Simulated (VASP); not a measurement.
# HgTe (F-43m) in VASP: a series of runs

Runs on HgTe. Level: LDA. Tasks: vibrations by perturbation theory, elastic constants.

All numbers are computed with VASP 6.6.1; they aren't measurements. Logs are shortened: lines on timing, memory, paths and dates and some standing lists are left out, and cuts for length are marked.

## Step 1: The cell of the first run

The structure is cubic, space group F-43m (No. 216). Conventional cell: a = 6.393 Å, b = 6.393 Å, c = 6.393 Å, α = 90.00°, β = 90.00°, γ = 90.00°. Within 3.6 Å of Hg (site symmetry -43m) lie 4 Te at 2.77 Å. Within 3.6 Å of Te (site symmetry -43m) lie 4 Hg at 2.77 Å.

## Step 2: Vibrations by perturbation theory, LDA

Input file INCAR:

```
SYSTEM = HgTe
PREC = Accurate
ENCUT = 520
EDIFF = 1E-8
ISMEAR = -1
SIGMA = 0.15
LREAL = .FALSE.
LASPH = .TRUE.
NELM = 60
ALGO = Normal
ISIF = 2
LWAVE = .FALSE.
LCHARG = .TRUE.
IBRION = 8
NSW = 1
```

Input file KPOINTS:

```
regular mesh
0
G
  12 12 12
  0 0 0
```

Input file POSCAR:

```
HgTe
1.0
    0.0000000000      3.1962972885      3.1962972885
    3.1962972885      0.0000000000      3.1962972885
    3.1962972885      3.1962972885      0.0000000000
Hg Te
1 1
Direct
    0.0000000000      0.0000000000      0.0000000000
    0.7500000000      0.7500000000      0.7500000000
```

Potentials or basis: VASP PAW LDA potentials, release 64 (Hg, Te).

On the command line:

```console
cat potpaw_LDA.64/Hg/POTCAR potpaw_LDA.64/Te/POTCAR > POTCAR
mpirun -np 1 vasp_std > vasp.out
```

OUTCAR:

```text
SYSTEM = HgTe
   PREC = Accurate
   ENCUT = 520
   EDIFF = 1E-8
   ISMEAR = -1
   LREAL = .FALSE.
   LASPH = .TRUE.
   NELM = 60
   ISIF = 2
   IBRION = 8
   NSW = 1

 ion  position               nearest neighbor table
   1  0.000  0.000  0.000-   2 2.77   2 2.77   2 2.77   2 2.77
   2  0.750  0.750  0.750-   1 2.77   1 2.77   1 2.77   1 2.77

  LATTYP: Found a face centered cubic cell.
 ALAT       =     6.3925945770

  Lattice vectors:

 A1 = (   0.0000000000,   3.1962972885,   3.1962972885)
 A2 = (   3.1962972885,   0.0000000000,   3.1962972885)
 A3 = (   3.1962972885,   3.1962972885,   0.0000000000)

Analysis of symmetry for initial positions (statically):
=====================================================================
 Subroutine PRICEL returns:
 Original cell was already a primitive cell.

 Routine SETGRP: Setting up the symmetry group for a
 face centered cubic supercell.

 Subroutine GETGRP returns: Found 24 space group operations
 (whereof 24 operations were pure point group operations)
 out of a pool of 48 trial point group operations.

The static configuration has the point symmetry T_d .

Analysis of symmetry for dynamics (positions and initial velocities):
=====================================================================
 Subroutine PRICEL returns:
 Original cell was already a primitive cell.

 Routine SETGRP: Setting up the symmetry group for a
 face centered cubic supercell.

 Subroutine GETGRP returns: Found 24 space group operations
 (whereof 24 operations were pure point group operations)
 out of a pool of 48 trial point group operations.

The dynamic configuration has the point symmetry T_d .

 Subroutine INISYM returns: Found 24 space group operations
 (whereof 24 operations are pure point group operations),
 and found     1 'primitive' translations

----------------------------------------------------------------------------------------

                                     Primitive cell

  volume of cell :      65.3088

  direct lattice vectors                    reciprocal lattice vectors
     0.000000000  3.196297288  3.196297288    -0.156431006  0.156431006  0.156431006
     3.196297288  0.000000000  3.196297288     0.156431006 -0.156431006  0.156431006
     3.196297288  3.196297288  0.000000000     0.156431006  0.156431006 -0.156431006

  length of vectors
     4.520246975  4.520246975  4.520246975     0.270946450  0.270946450  0.270946450

  position of ions in fractional coordinates (direct lattice)
     0.000000000  0.000000000  0.000000000
     0.750000000  0.750000000  0.750000000

  ion indices of the primitive-cell ions
   primitive index   ion index
                 1           1
                 2           2

----------------------------------------------------------------------------------------

 KPOINTS: regular mesh

Automatic generation of k-mesh.
 Grid dimensions read from file:
 generate k-points for:   12   12   12

 Generating k-lattice:

  Cartesian coordinates                     Fractional coordinates (reciprocal lattice)
    -0.013035917  0.013035917  0.013035917     0.083333333  0.000000000  0.000000000
     0.013035917 -0.013035917  0.013035917     0.000000000  0.083333333  0.000000000
     0.013035917  0.013035917 -0.013035917     0.000000000  0.000000000  0.083333333

  Length of vectors
     0.022578871  0.022578871  0.022578871

  Shift w.r.t. Gamma in fractional coordinates (k-lattice)
     0.000000000  0.000000000  0.000000000

 Subroutine IBZKPT returns following result:
 ===========================================

 Found     72 irreducible k-points:

 Following reciprocal coordinates:
            Coordinates               Weight
  0.000000  0.000000  0.000000      1.000000
  0.083333  0.000000  0.000000      8.000000
  0.166667  0.000000  0.000000      8.000000
  0.250000  0.000000  0.000000      8.000000
  0.333333  0.000000  0.000000      8.000000
  0.416667  0.000000  0.000000      8.000000
[... 16 lines left out ...]
  0.500000  0.166667  0.000000     24.000000
 -0.416667  0.166667  0.000000     24.000000
 [... further k-points ...]
   k-points           NKPTS =     72   k-points in BZ     NKDIM =     72   number of bands    NBANDS=     13
   number of dos      NEDOS =    301   number of ions     NIONS =      2
   total plane-waves  NPLWV =  46656
   dimension x,y,z NGX =    36 NGY =   36 NGZ =   36
   dimension x,y,z NGXF=    72 NGYF=   72 NGZF=   72
   ions per type =               1   1
   NGX,Y,Z   is equivalent  to a cutoff of  13.24, 13.24, 13.24 a.u.
   NGXF,Y,Z  is equivalent  to a cutoff of  26.48, 26.48, 26.48 a.u.
 SYSTEM =  HgTe
   PREC   = accura    normal or accurate (medium, high low for compatibility)
   ISTART =      0    job   : 0-new  1-cont  2-samecut
   ICHARG =      2    charge: 1-file 2-atom 10-const
   ISPIN  =      1    spin polarized calculation?
   LNONCOLLINEAR =      F non collinear calculations
   LSORBIT =      F    spin-orbit coupling
   LASPH  =      T    aspherical Exc in radial PAW
   ENCUT  =  520.0 eV  38.22 Ry    6.18 a.u.   8.40  8.40  8.40*2*pi/ulx,y,z
   NELM   =     60;   NELMIN=  2; NELMDL= -5     # of ELM steps
   EDIFF  = 0.1E-07   stopping-criterion for ELM
   LREAL  =      F    real-space projection
   EDIFFG = 0.1E-06   stopping-criterion for IOM
   NSW    =      1    number of steps for IOM
   IBRION =      8    ionic relax: 0-MD 1-quasi-New 2-CG
   NFREE  =      0    steps in history (QN), initial steepest desc. (CG)
   ISIF   =      2    stress and relaxation
   ISYM   =      2    0-nonsym 1-usesym 2-fastsym
   POTIM  = 0.5000    time-step for ionic-motion
   TEBEG  =    0.0;   TEEND  =   0.0 temperature during run
   PSTRESS=    0.0 pullay stress
   NELECT =      18.0000    total number of electrons
   NUPDOWN=      -1.0000    fix difference up-down
   EMIN   =  10.00;   EMAX   =-10.00  energy-range for DOS
   EFERMI =   0.00;   METHOD = LEGACY
   ISMEAR =    -1;   SIGMA  =   0.15  broadening in eV -4-tet -1-fermi 0-gaus
   EFERMI_NEDOS =   21; number of points for ismear=-14 and -15
   IALGO  =     38    algorithm
   IMIX   =      4    mixing-type and parameters
     AMIX     =   0.40;   BMIX     =  1.00
     AMIX_MAG =   1.60;   BMIX_MAG =  1.00
  volume/ion in A,a.u.               =      32.65       220.36
  Fermi-wavevector in a.u.,A,eV,Ry     =   1.065390  2.013295 15.443364  1.135055
  Thomas-Fermi vector in A             =   2.200940
   LORBIT       =      0    0 simple, 1 ext, 2 COOP (PROOUT), +10 PAW based schemes
   GGA     = CA    functional components
   LHFCALC =     F    Hartree Fock is set to
   AEXX    =    0.0000 exact exchange contribution
   IVDW    =     0    specifies the selected vdW correction
   LEPSILON=     F    determine dielectric tensor
   LRPA    =     F    only Hartree local field effects (RPA)
 non-spin polarized calculation
  energy-cutoff  :      520.00
  volume of cell :       65.31
 maximum number of plane-waves:      1807
 NGX is ok and might be reduce to    36
   NGX = 17   NGY = 17   NGZ = 17

--------------------------------------- Ionic step        1  -------------------------------------------

 number of electron      17.9999998 magnetization

 Free energy of the ion-electron system (eV)
  ---------------------------------------------------
  ext. energy  EPLUGINS =         0.00000000
  ---------------------------------------------------
  free energy    TOTEN  =        -5.03398363 eV

  energy without entropy =       -5.02688906  energy(sigma->0) =       -5.03043635

 E-fermi :   3.5090     XC(G=0):  -9.2469

 val. band max:        3.2669072978   @ k =   0.0000   0.0000   0.0000
 cond. band min:       3.6903899455   @ k =   0.0833   0.0000   0.0000
 fundamental gap:      0.4234826477
 Fermi energy:         3.5089696559

 k-point     1 :       0.0000    0.0000    0.0000
  band No.  band energies     occupation
      1      -9.0215      2.00000
      2      -4.3094      2.00000
      3      -4.3094      2.00000
      4      -4.3094      2.00000
      5      -3.7346      2.00000
      6      -3.7346      2.00000
      7       2.4822      1.99787
      8       3.2669      1.66786
      9       3.2669      1.66786
     10       3.2669      1.66786
     11       7.3645      0.00000
     12       7.3645      0.00000
     13       7.3645      0.00000
[... 354 lines left out ...]
  band No.  band energies     occupation
      1      -8.3426      2.00000
      2      -4.1549      2.00000
      3      -4.1260      2.00000
      4      -3.7575      2.00000
      5      -3.7240      2.00000
      6      -3.4015      2.00000
      7      -2.3281      2.00000
      8       0.9565      2.00000
      9       1.9427      1.99994
     10       5.0373      0.00008
     11       7.6618      0.00000
     12       8.7762      0.00000
     13       9.9236      0.00000

 [... further k-points ...]

------------------------ aborting loop because EDIFF is reached ----------------------------------------

  FORCE on cell =-STRESS in cart. coord.  units (eV):
  Direction    XX          YY          ZZ          XY          YZ          ZX
  --------------------------------------------------------------------------------------
  -------------------------------------------------------------------------------------
  Total        0.5296038      0.5296038      0.5296038      0.0000000      0.0000000     -0.0000000
  in kB       12.9924245     12.9924245     12.9924245      0.0000000      0.0000000     -0.0000000
  external PRESSURE =      12.9924245 kB  Pullay stress =       0.0000000 kB

 VOLUME and BASIS-vectors are now :
 -----------------------------------------------------------------------------
  energy-cutoff  :      520.00
  volume of cell :       65.31
      direct lattice vectors                 reciprocal lattice vectors
     0.000000000  3.196297288  3.196297288    -0.156431006  0.156431006  0.156431006
     3.196297288  0.000000000  3.196297288     0.156431006 -0.156431006  0.156431006
     3.196297288  3.196297288  0.000000000     0.156431006  0.156431006 -0.156431006

 POSITION                                       TOTAL-FORCE (eV/Angst)
 -----------------------------------------------------------------------------------
      0.00000      0.00000      0.00000        -0.000000      0.000000     -0.000000
      4.79445      4.79445      4.79445         0.000000     -0.000000      0.000000
 -----------------------------------------------------------------------------------
    total drift:                               -0.000000     -0.000000     -0.000000

  FREE ENERGIE OF THE ION-ELECTRON SYSTEM (eV)
  ---------------------------------------------------
  free  energy   TOTEN  =        -5.0339836326 eV

  energy  without entropy=       -5.0268890626  energy(sigma->0) =       -5.03043635

[... ionic steps 2 to 3 ...]

--------------------------------------- Ionic step        4  -------------------------------------------

------------------------ aborting loop because EDIFF is reached ----------------------------------------

[... ionic steps 5 to 6 ...]

--------------------------------------- Ionic step        7  -------------------------------------------

 Free energy of the ion-electron system (eV)
  ---------------------------------------------------
  ---------------------------------------------------
  free energy    TOTEN  =        -0.04854411 eV

  energy without entropy =       -0.04854411

------------------------ aborting loop because EDIFF is reached ----------------------------------------

 INTERNAL STRAIN TENSOR  FOR ION    2  DIRECTION 1   (eV/Angst):
 -----------------------------------------------------------------------------
     0.00279  0.00000  0.00000
     0.00000  0.00245  6.34942
     0.00000  6.34942  0.00245

 INTERNAL STRAIN TENSOR FOR ION    2 for displacements in x,y,z  (eV/Angst):
          X           Y           Z          XY          YZ          ZX
  --------------------------------------------------------------------------------
  x    -0.00000    -0.00000    -0.00000     0.00000     6.34942     0.00000
  y     0.00000     0.00000     0.00000     0.00000     0.00000     6.34942
  z    -0.00000    -0.00000    -0.00000     6.34942     0.00000     0.00000

 SECOND DERIVATIVES (NOT SYMMETRIZED)
 ------------------------------------
               1X          1Y          1Z          2X          2Y          2Z
  1X    -4.392750    0.000000    0.000000    4.392750    0.000000    0.000000
  1Y     0.000000   -4.392750    0.000000    0.000000    4.392750    0.000000
  1Z     0.000000    0.000000   -4.392750    0.000000    0.000000    4.392750
  2X     4.396782    0.000000    0.000000   -4.396782    0.000000    0.000000
  2Y     0.000000    4.396782    0.000000    0.000000   -4.396782    0.000000
  2Z     0.000000    0.000000    4.396782    0.000000    0.000000   -4.396782

 Eigenvectors and eigenvalues of the dynamical matrix
 ----------------------------------------------------

   1 f  =    3.711278 THz    23.318645 2PiTHz  123.794897 cm-1    15.348604 meV
             X         Y         Z           dx          dy          dz
      0.000000  0.000000  0.000000    -0.241620   -0.564113    0.109444
      4.794446  4.794446  4.794446     0.303082    0.707611   -0.137284
[... 21 lines left out ...]
   6 f/i=    0.000830 THz     0.005214 2PiTHz    0.027682 cm-1     0.003432 meV
             X         Y         Z           dx          dy          dz
      0.000000  0.000000  0.000000     0.741919   -0.245486   -0.026678
      4.794446  4.794446  4.794446     0.591464   -0.195703   -0.021268

--------------------------------------------------------------------------------------------------------

 ELASTIC MODULI CONTR FROM IONIC RELAXATION (kBar)
 Direction    XX          YY          ZZ          XY          YZ          ZX
 --------------------------------------------------------------------------------
 XX          -0.0000     -0.0000     -0.0000      0.0000      0.0000     -0.0000
 YY          -0.0000     -0.0000     -0.0000      0.0000      0.0000     -0.0000
 ZZ          -0.0000     -0.0000     -0.0000      0.0000      0.0000     -0.0000
 XY           0.0000      0.0000      0.0000   -236.7825     -0.0000     -0.0000
 YZ           0.0000      0.0000      0.0000     -0.0000   -236.7825      0.0000
 ZX          -0.0000     -0.0000     -0.0000     -0.0000      0.0000   -236.7825
 --------------------------------------------------------------------------------
```

It took 13 min on 1 thread of AMD EPYC 9R14 (Zen 4), shared host; peak memory 0.62 GiB.

What came out:

* Highest phonon frequency at Γ, LO-TO splitting left out: 124 cm⁻¹

Phonon frequencies in cm⁻¹ (negative: imaginary):
```
              q point        frequencies
(0.000, 0.000, 0.000)  0 0 0 124 124 124
```

Caveat: the cell stands under pressure or tension, which shifts response properties; spin-orbit coupling is left out, which moves the levels of the heavy elements.

## Step 3: Elastic constants, LDA

This run uses another cell than the first one, of 26.79 Å³/atom.

Input file INCAR:

```
ALGO = Normal
EDIFF = 1E-8
ENCUT = 500
GGA = CA
GGA_COMPAT = False
IBRION = 6
ISIF = 3
ISMEAR = -1
LASPH = True
LCHARG = True
LREAL = False
LWAVE = False
NBANDS = 16
NELM = 120
NFREE = 2
NSW = 1
POTIM = 0.015
PREC = Accurate
SIGMA = 0.15
```

Input file KPOINTS:

```
k-points
0
Gamma
  12 12 12
```

Input file POSCAR:

```
HgTe
1.0
    0.0000000000      2.9922763284      2.9922763284
    2.9922763284      0.0000000000      2.9922763284
    2.9922763284      2.9922763284      0.0000000000
Hg Te
1 1
Direct
    0.0000000000      0.0000000000      0.0000000000
    0.7500000000      0.7500000000      0.7500000000
```

Potentials or basis: VASP PAW LDA potentials, release 64 (Hg, Te).

On the command line:

```console
cat potpaw_LDA.64/Hg/POTCAR potpaw_LDA.64/Te/POTCAR > POTCAR
mpirun -np 1 vasp_std > vasp.out
```

OUTCAR:

```text
EDIFF = 1E-8
   ENCUT = 500
   GGA = CA
   IBRION = 6
   ISIF = 3
   ISMEAR = -1
   LASPH = True
   LREAL = False
   NELM = 120
   NFREE = 2
   NSW = 1
   POTIM = 0.015
   PREC = Accurate

 ion  position               nearest neighbor table
   1  0.000  0.000  0.000-   2 2.59   2 2.59   2 2.59   2 2.59
   2  0.750  0.750  0.750-   1 2.59   1 2.59   1 2.59   1 2.59

  LATTYP: Found a face centered cubic cell.
 ALAT       =     5.9845526568

  Lattice vectors:

 A1 = (   0.0000000000,   2.9922763284,   2.9922763284)
 A2 = (   2.9922763284,   0.0000000000,   2.9922763284)
 A3 = (   2.9922763284,   2.9922763284,   0.0000000000)
[... 878 lines left out ...]
          X           Y           Z          XY          YZ          ZX
  --------------------------------------------------------------------------------
  x     0.00000     0.00000     0.00000     0.00000   -17.70198     0.00000
  y    -0.00000    -0.00000    -0.00000     0.00000     0.00000   -17.70198
  z     0.00000     0.00000     0.00000   -17.70198     0.00000     0.00000

 INTERNAL STRAIN TENSOR FOR ION    2 for displacements in x,y,z  (eV/Angst):
          X           Y           Z          XY          YZ          ZX
  --------------------------------------------------------------------------------
  x     0.00000     0.00000     0.00000     0.00000    17.70474     0.00000
  y     0.00000    -0.00000     0.00000     0.00000     0.00000    17.70474
  z     0.00000     0.00000     0.00000    17.70474     0.00000     0.00000

 Eigenvectors and eigenvalues of the dynamical matrix
 ----------------------------------------------------

   1 f  =    5.462852 THz    34.324109 2PiTHz  182.221118 cm-1    22.592529 meV
             X         Y         Z           dx          dy          dz
      0.000000  0.000000  0.000000     0.623524    0.000000    0.000000
      4.488414  4.488414  4.488414    -0.781804   -0.000000    0.000000
[... 21 lines left out ...]
   6 f/i=    0.000096 THz     0.000604 2PiTHz    0.003208 cm-1     0.000398 meV
             X         Y         Z           dx          dy          dz
      0.000000  0.000000  0.000000    -0.267010   -0.047323   -0.733270
      4.488414  4.488414  4.488414    -0.212952   -0.037742   -0.584815

--------------------------------------------------------------------------------------------------------

 ELASTIC MODULI CONTR FROM IONIC RELAXATION (kBar)
 Direction    XX          YY          ZZ          XY          YZ          ZX
 --------------------------------------------------------------------------------
 XX          -0.0000     -0.0000     -0.0000      0.0000     -0.0000     -0.0000
 YY          -0.0000     -0.0000     -0.0000      0.0000      0.0000      0.0000
 ZZ          -0.0000     -0.0000     -0.0000     -0.0000      0.0000     -0.0000
 XY           0.0000      0.0000     -0.0000   -984.0528      0.0000      0.0000
 YZ          -0.0000      0.0000      0.0000      0.0000   -984.0528      0.0000
 ZX          -0.0000      0.0000     -0.0000      0.0000      0.0000   -984.0528
 --------------------------------------------------------------------------------

 TOTAL ELASTIC MODULI (kBar)
 Direction    XX          YY          ZZ          XY          YZ          ZX
 --------------------------------------------------------------------------------
 XX        1110.8304   1131.2429   1131.2429      0.0000      0.0000     -0.0000
 YY        1131.2429   1110.8304   1131.2429      0.0000     -0.0000     -0.0000
 ZZ        1131.2429   1131.2429   1110.8304      0.0000      0.0000     -0.0000
 XY           0.0000      0.0000      0.0000     18.5665     -0.0000      0.0000
 YZ           0.0000     -0.0000      0.0000     -0.0000     18.5665     -0.0000
 ZX          -0.0000     -0.0000     -0.0000      0.0000     -0.0000     18.5665
 --------------------------------------------------------------------------------
```

Run time: 33 min. Hardware: 1 thread of Intel Xeon Platinum 8259CL at 2.50GHz (Skylake/Cascade Lake), shared host; peak memory 0.68 GiB.

What came out:

```
Elastic constants C11, C12, C44                         : 130, 132, 2 GPa
Voigt bulk modulus                                      : 131 GPa
Highest phonon frequency at Γ, LO-TO splitting left out : 182 cm⁻¹
```

Phonon frequencies in cm⁻¹ (negative: imaginary):
| q point | frequencies |
| --- | --- |
| (0.000, 0.000, 0.000) | 0 0 0 182 182 182 |

Elastic tensor in Voigt notation (GPa, in the Cartesian axes of the cell as first typed):
```
130 132 132   0   0   0
132 130 132   0   0   0
132 132 130   0   0   0
  0   0   0   2   0   0
  0   0   0   0   2   0
  0   0   0   0   0   2
```

Clamped-ion elastic tensor (GPa):
```
130 132 132   0   0   0
132 130 132   0   0   0
132 132 130   0   0   0
  0   0   0 100   0   0
  0   0   0   0 100   0
  0   0   0   0   0 100
```

On the elastic constants: the cell is under a pressure of 18.7 GPa, the mean of the first three numbers on the first "in kB" line of OUTCAR. That line isn't among those quoted here. By convention, VASP's IBRION = 6 tables give the curvature of the energy in logarithmic strain, while the moduli and stability follow from the slopes of stress against strain. In a stressed cell the two differ by the pressure in the nine constants of the upper-left block (C11, C12, …, C33). So 18.7 GPa was added to those nine, and the others, such as C44, are unchanged. That makes C11 130 GPa in place of 111, and the Voigt bulk modulus 131 GPa in place of 112. The table in the OUTCAR excerpt is as VASP printed it.

Caveat: the cell is under stress, which shifts elastic constants; the elastic tensor has a negative eigenvalue, so either the cell is unstable as it stands or the mesh is too thin; spin-orbit coupling is left out, which moves the levels of the heavy elements.
